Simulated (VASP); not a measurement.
# NaCl (Fm-3m) in VASP: a series of runs, part 2 of 2

VASP 6.6.1. The steps go on from the part before.

### 4 Relaxation of cell and atoms, r2SCAN+rVV10

The input, POSCAR:

```
NaCl
1.0
    0.0000000000      2.8000000000      2.8000000000
    2.8000000000      0.0000000000      2.8000000000
    2.8000000000      2.8000000000      0.0000000000
Na Cl
1 1
Direct
    0.0000000000      0.0000000000      0.0000000000
    0.5000000000      0.5000000000      0.5000000000
```

The input, INCAR.step1:

```
SYSTEM = NaCl
PREC = Accurate
ENCUT = 550
ISMEAR = 0
SIGMA = 0.02
LREAL = .FALSE.
LASPH = .TRUE.
NELM = 120
GGA = PE
ALGO = Normal
EDIFF = 1E-5
LWAVE = .TRUE.
LCHARG = .FALSE.
GGA_COMPAT = .FALSE.
IBRION = 2
ISIF = 3
EDIFFG = -0.005
NELMIN = 4
NSW = 100
```

The input, INCAR.step2:

```
SYSTEM = NaCl
PREC = Accurate
ENCUT = 550
EDIFF = 1E-7
ISMEAR = 0
SIGMA = 0.02
LREAL = .FALSE.
LASPH = .TRUE.
NELM = 120
ALGO = Normal
ISIF = 3
LWAVE = .FALSE.
LCHARG = .FALSE.
METAGGA = R2SCAN
LMIXTAU = .TRUE.
LUSE_VDW = .TRUE.
IVDW_NL = 2
BPARAM = 11.95
CPARAM = 0.0093
IBRION = 2
NSW = 100
EDIFFG = -0.002
ISTART = 1
GGA_COMPAT = .FALSE.
NELMIN = 4
```

The input, KPOINTS:

```
Automatic mesh
0
G
  8 8 8
  0 0 0
```

Potentials or basis: VASP PAW PBE potentials, release 64 (Na_pv, Cl).

Run with:

```sh
$ cat potpaw_PBE.64/Na_pv/POTCAR potpaw_PBE.64/Cl/POTCAR > POTCAR
$ cp INCAR.step1 INCAR
$ mpirun -np 1 vasp_std > vasp.out
$ cp INCAR.step2 INCAR
$ mpirun -np 1 vasp_std > vasp.out
```

OUTCAR:

```text
SYSTEM = NaCl
   PREC = Accurate
   ENCUT = 550
   EDIFF = 1E-7
   ISMEAR = 0
   LREAL = .FALSE.
   LASPH = .TRUE.
   NELM = 120
   ISIF = 3
   METAGGA = R2SCAN
   IVDW_NL = 2
   BPARAM = 11.95
   IBRION = 2
   NSW = 100
   EDIFFG = -0.002
   ISTART = 1
   NELMIN = 4

 ion  position               nearest neighbor table
   1  0.000  0.000  0.000-
   2  0.500  0.500  0.500-

  LATTYP: Found a face centered cubic cell.
 ALAT       =     5.6000000000

  Lattice vectors:

 A1 = (   0.0000000000,   2.8000000000,   2.8000000000)
 A2 = (   2.8000000000,   0.0000000000,   2.8000000000)
 A3 = (   2.8000000000,   2.8000000000,   0.0000000000)

Analysis of symmetry for initial positions (statically):
=====================================================================
 Subroutine PRICEL returns:
 Original cell was already a primitive cell.

 Routine SETGRP: Setting up the symmetry group for a
 face centered cubic supercell.

 Subroutine GETGRP returns: Found 48 space group operations
 (whereof 48 operations were pure point group operations)
 out of a pool of 48 trial point group operations.

The static configuration has the point symmetry O_h .

Analysis of symmetry for dynamics (positions and initial velocities):
=====================================================================
 Subroutine PRICEL returns:
 Original cell was already a primitive cell.

 Routine SETGRP: Setting up the symmetry group for a
 face centered cubic supercell.

 Subroutine GETGRP returns: Found 48 space group operations
 (whereof 48 operations were pure point group operations)
 out of a pool of 48 trial point group operations.

The dynamic configuration has the point symmetry O_h .

 Subroutine INISYM returns: Found 48 space group operations
 (whereof 48 operations are pure point group operations),
 and found     1 'primitive' translations
[... 133 lines left out ...]
 maximum number of plane-waves:      1304
   NGX = 15   NGY = 15   NGZ = 15

--------------------------------------- Ionic step        1  -------------------------------------------

 number of electron      14.0000004 magnetization

 Free energy of the ion-electron system (eV)
  ---------------------------------------------------
  ext. energy  EPLUGINS =         0.00000000
  ---------------------------------------------------
  free energy    TOTEN  =       -13.31971262 eV

  energy without entropy =      -13.31971262  energy(sigma->0) =      -13.31971262

------------------------ aborting loop because EDIFF is reached ----------------------------------------

  FORCE on cell =-STRESS in cart. coord.  units (eV):
  Direction    XX          YY          ZZ          XY          YZ          ZX
  --------------------------------------------------------------------------------------
  -------------------------------------------------------------------------------------
  Total       -0.1836559     -0.1836559     -0.1836559      0.0000000     -0.0000000      0.0000000
  in kB       -6.7021060     -6.7021060     -6.7021060      0.0000000     -0.0000000      0.0000000
  external PRESSURE =      -6.7021060 kB  Pullay stress =       0.0000000 kB
[... 131 lines left out ...]
--------------------------------------- Ionic step        5  -------------------------------------------

 number of electron      14.0000011 magnetization

 Free energy of the ion-electron system (eV)
  ---------------------------------------------------
  ext. energy  EPLUGINS =         0.00000000
  ---------------------------------------------------
  free energy    TOTEN  =       -13.32209696 eV

  energy without entropy =      -13.32209696  energy(sigma->0) =      -13.32209696

 E-fermi :  -0.7111     XC(G=0):  -8.9140

 val. band max:       -0.9082876284   @ k =   0.0000   0.0000   0.0000
 cond. band min:       5.1195060456   @ k =   0.0000   0.0000   0.0000
 fundamental gap:      6.0277936741
 Fermi energy:        -0.7110710433

 k-point     1 :       0.0000    0.0000    0.0000
  band No.  band energies     occupation
      1     -22.3053      2.00000
      2     -22.3053      2.00000
      3     -22.3053      2.00000
      4     -14.2408      2.00000
      5      -0.9083      2.00000
      6      -0.9083      2.00000
      7      -0.9083      2.00000
      8       5.1195      0.00000
      9      10.8406      0.00000
     10      10.8406      0.00000
     11      10.8406      0.00000
[... 309 lines left out ...]
 k-point    24 :      -0.3750    0.2500    0.1250
  band No.  band energies     occupation
      1     -22.3336      2.00000
      2     -22.3145      2.00000
      3     -22.3102      2.00000
      4     -13.8129      2.00000
      5      -2.6986      2.00000
      6      -1.7546      2.00000
      7      -1.3728      2.00000
      8       8.1497      0.00000
      9       9.6664      0.00000
     10      10.2578      0.00000
     11      11.7986      0.00000

 [... further k-points ...]

------------------------ aborting loop because EDIFF is reached ----------------------------------------

  FORCE on cell =-STRESS in cart. coord.  units (eV):
  Direction    XX          YY          ZZ          XY          YZ          ZX
  --------------------------------------------------------------------------------------
  -------------------------------------------------------------------------------------
  Total        0.0005372      0.0005372      0.0005372     -0.0000000     -0.0000000      0.0000000
  in kB        0.0200565      0.0200565      0.0200565     -0.0000000     -0.0000000      0.0000000
  external PRESSURE =       0.0200565 kB  Pullay stress =       0.0000000 kB
[... 17 lines left out ...]
  FREE ENERGIE OF THE ION-ELECTRON SYSTEM (eV)
  ---------------------------------------------------
  free  energy   TOTEN  =       -13.3220969595 eV

  energy  without entropy=      -13.3220969595  energy(sigma->0) =      -13.32209696

 reached required accuracy - stopping structural energy minimisation
```

OUTCAR.step1:

```text
SYSTEM = NaCl
   PREC = Accurate
   ENCUT = 550
   ISMEAR = 0
   LREAL = .FALSE.
   LASPH = .TRUE.
   NELM = 120
   GGA = PE
   EDIFF = 1E-5
   IBRION = 2
[... 625 lines left out ...]
  -------------------------------------------------------------------------------------
  Total       -0.0095524     -0.0095524     -0.0095524     -0.0000000     -0.0000000      0.0000000
  in kB       -0.3312424     -0.3312424     -0.3312424     -0.0000000     -0.0000000      0.0000000
  external PRESSURE =      -0.3312424 kB  Pullay stress =       0.0000000 kB
[... 17 lines left out ...]
  FREE ENERGIE OF THE ION-ELECTRON SYSTEM (eV)
  ---------------------------------------------------
  free  energy   TOTEN  =        -6.7775641912 eV

  energy  without entropy=       -6.7775641912  energy(sigma->0) =       -6.77756419

 reached required accuracy - stopping structural energy minimisation
```

It took 8.6 min on 1 thread of Intel Xeon 8481C, shared host; peak memory 0.29 GiB.

Results:

```
Free energy                           : -13.3221 eV
Relaxed volume                        : 21.46 Å³/atom
Relaxed cell                          : a = 3.930 Å, b = 3.930 Å, c = 3.930 Å, α = 60.00°, β = 60.00°, γ = 60.00°
Space group after relaxing (to 0.1 Å) : Fm-3m (No. 225)
Energy gained by relaxing             : 1.2 meV/atom
Ionic steps                           : 5
Pressure after relaxing               : 0.0 GPa
Band gap on the k mesh                : 6.03 eV
```

The path:
| step | energy change (eV) | largest force (eV/Å) | pressure (GPa) | volume (Å³) |
| --- | --- | --- | --- | --- |
| 1 | 0.0000 | 0.0000 | -0.67 | 43.90 |
| 2 | -0.0019 | 0.0000 | -0.28 | 43.32 |
| 3 | -0.0022 | 0.0000 | -0.14 | 43.12 |
| 4 | -0.0024 | 0.0000 | 0.13 | 42.73 |
| 5 | -0.0024 | 0.0000 | 0.00 | 42.91 |

Final structure:
```
Na Cl
1.0
     0.00000    2.77872    2.77872
     2.77872    0.00000    2.77872
     2.77872    2.77872    0.00000
Na Cl
1 1
Cartesian
  0.0000 0.0000 0.0000
  2.7787 2.7787 2.7787
```

Levels at points of the mesh, in eV from the valence-band top:
```
           k point  band 5  band 6  band 7  band 8  band 9  band 10
(0.00, 0.00, 0.00)    0.00    0.00    0.00    6.03   11.75    11.75
(0.50, 0.00, 0.00)   -2.08   -0.31   -0.31    7.95   11.83    11.83
(0.50, 0.50, 0.00)   -1.82   -0.66   -0.66    8.50    8.52    12.46
```

Caveat: the PAW data sets were made with another functional, which shifts forces and pressure a little.

### 5 Summary

```csv
task,cell,k mesh,smearing,gap on the mesh (eV),pressure (GPa)
single point,"a = 3.960 Å, angles 60.0°, 2 atoms",6 × 6 × 6,gaussian 0.1 eV,5.93,-0.7
single point,"a = 3.936 Å, angles 60.0°, 2 atoms",8 × 8 × 8,gaussian 0.02 eV,6.00,-0.1
relaxation of cell and atoms,"relaxed from a = 3.960 Å, angles 60.0°, 2 atoms",8 × 8 × 8,gaussian 0.02 eV,6.03,0.0
```

Alike in all rows: level r2SCAN+rVV10; potentials or basis VASP PAW PBE potentials, release 64 (Na_pv, Cl); no spin polarisation; cutoff (eV) 550.

Caveats: the PAW data sets were made with another functional, which shifts forces and pressure a little.

Total energies depend on the potentials used, so only differences within one code and one set of settings carry meaning.
